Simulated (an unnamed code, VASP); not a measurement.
# Two plane-wave programs on Ga3S2

Contents of INCAR:

```
PREC     = Accurate       # precision mode
ENCUT    = 600            # plane-wave cutoff, eV
EDIFF    = 1E-7           # SCF threshold, eV
ISMEAR   = 0              # smearing method
SIGMA    = 0.1            # smearing width, eV
LREAL    = False          # projectors in reciprocal space
LASPH    = True           # aspherical terms in the spheres
NELM     = 100            # most SCF steps
ALGO     = Normal         # electronic algorithm
ISIF     = 3              # what is computed and relaxed
LWAVE    = False          # write WAVECAR
LCHARG   = False          # write CHGCAR
GGA      = PE             # functional
IBRION   = 2              # ionic algorithm
NSW      = 90             # ionic steps
EDIFFG   = -0.04          # ionic threshold
```

The input KPOINTS:

```
regular mesh
0
Gamma
  6 6 2
```

POSCAR

```
Ga3S2
1.0
    4.0021492200      0.0000000000      0.0000000000
   -2.0010746100      3.4659628900      0.0000000000
    0.0000000000      0.0000000000      8.6178574300
Ga S
3 2
Direct
    0.3333333300      0.6666666700      0.5000000000
    0.6666666700      0.3333333300      0.5000000000
    0.0000000000      0.0000000000      0.5000000000
    0.3333333300      0.6666666700      0.0000000000
    0.6666666700      0.3333333300      0.0000000000
```

Input for the unnamed code:

```yaml
crystal:
  lattice:
    - [4.00214922, 0.0, 0.0]
    - [-2.00107461, 3.46596289, 0.0]
    - [0.0, 0.0, 8.61785743]
  atoms:
    - { symbol: Ga, position: [0.33333333, 0.66666667, 0.5] }
    - { symbol: Ga, position: [0.66666667, 0.33333333, 0.5] }
    - { symbol: Ga, position: [0.0, 0.0, 0.5] }
    - { symbol: S, position: [0.33333333, 0.66666667, 0.0] }
    - { symbol: S, position: [0.66666667, 0.33333333, 0.0] }
basis:
  ecutwfc: 420
kpoints:
  mp_grid: { grid: [6, 6, 2] }
hamiltonian:
  xc: pbe
scf:
  occupations: { method: gaussian, width: 0.1 }
  lower_state_search: "off"
output:
  forces: true
  stress: true
  eigenvalues: true
relax:
  adjacent_minimum: "off"
  f_tol: 0.04
  max_steps: 70
  cell: { stress_tol: 0.4 }
```

Alike in both runs: task relaxation of cell and atoms; functional PBE; k mesh 6 × 6 × 2; occupations gaussian, width 0.1 eV; no spin polarisation.

|  | VASP | unnamed code |
| --- | --- | --- |
| version | VASP 6.6.1 | unnamed code |
| potentials or method | VASP PAW PBE potentials, release 64 (Ga_d, S) | scalar-relativistic, plane waves, PAW |
| plane-wave cutoff (eV) | 600 | 420 |
| valence electrons in the cell | 51 | 51 |

The unnamed code gave:

```
gap on the k mesh at the Fermi level, each at its own relaxed structure (eV)  : none
relaxed volume (Å³/atom)                                                      : 24.75
relaxed length of the cell vector where the two differ most in proportion (Å) : 5.634
```

Problem. Estimate VASP's values.

Solution. gap on the k mesh at the Fermi level, each at its own relaxed structure (eV): none; relaxed volume (Å³/atom): 24.40; relaxed length of the cell vector where the two differ most in proportion (Å): 5.591.

A gap of «none» marks a metal or a gap that the smearing closes.

The k mesh is coarse, so the values compare programs but aren't converged.

Run times:

- unnamed code: 235 s of wall time on 1 thread of an AMD EPYC (Zen 3), started by `dft run input.yaml --threads 1 --pin off --max-ram 2560MiB --backend cpu --events-out ev --progress --plain --runs-dir out`.

Each time is that of a single run on a host shared with other jobs, which can slow it. The unnamed code's time covers its whole relaxation, of 25 steps. The unnamed code was a development build.
